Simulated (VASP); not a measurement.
YN, 2 atoms in the cell. The structure is tetragonal, space group I4/mmm (No. 139). The conventional cell has a = 3.462 Å, b = 3.462 Å, c = 4.776 Å, α = 90.00°, β = 90.00°, γ = 90.00°. Within 3.2 Å of Y (site symmetry 4/mmm) lie 6 N at 2.39 to 2.45 Å. Within 3.2 Å of N (site symmetry 4/mmm) lie 6 Y at 2.39 to 2.45 Å.  This cell differs from its parent crystal: uniaxial x strain -2.5%.

| Item | Value |
| --- | --- |
| Program | VASP 6.6.1 |
| Task | single point |
| Functional | HSE06 |
| Potentials or basis | VASP PAW PBE potentials, release 64 (Y_sv, N) |
| Cutoff | 520 eV |
| k mesh | 6 × 6 × 6 |
| Occupations | fermi-dirac, width 0.02 eV |
| Spin | no spin polarisation |
| Dipole correction | no |
| Grid for exact exchange (PRECFOCK) | Normal |
| Further INCAR settings | ALGO = Normal; EDIFF = 1e-06; NBANDS = 15 |
| Share of exact exchange | 0.25 |
| Screening parameter | 0.2079 1/Å |

Potentials or basis: VASP PAW PBE potentials, release 64 (Y_sv, N).

The run is started by

```sh
$ cat potpaw_PBE.64/Y_sv/POTCAR potpaw_PBE.64/N/POTCAR > POTCAR
$ cp INCAR.step1 INCAR
$ mpirun -np 1 vasp_std > vasp.out
$ cp INCAR.step2 INCAR
$ mpirun -np 1 vasp_std > vasp.out
```

Hardware: 1 thread of Intel Xeon 8259CL, with other jobs on the host.

Question: How long does it take, and how much memory?

Answer: Wall time 110 min on 1 thread of Intel Xeon 8259CL, on a shared host, peak memory 0.29 GiB. Counts: k points 30.
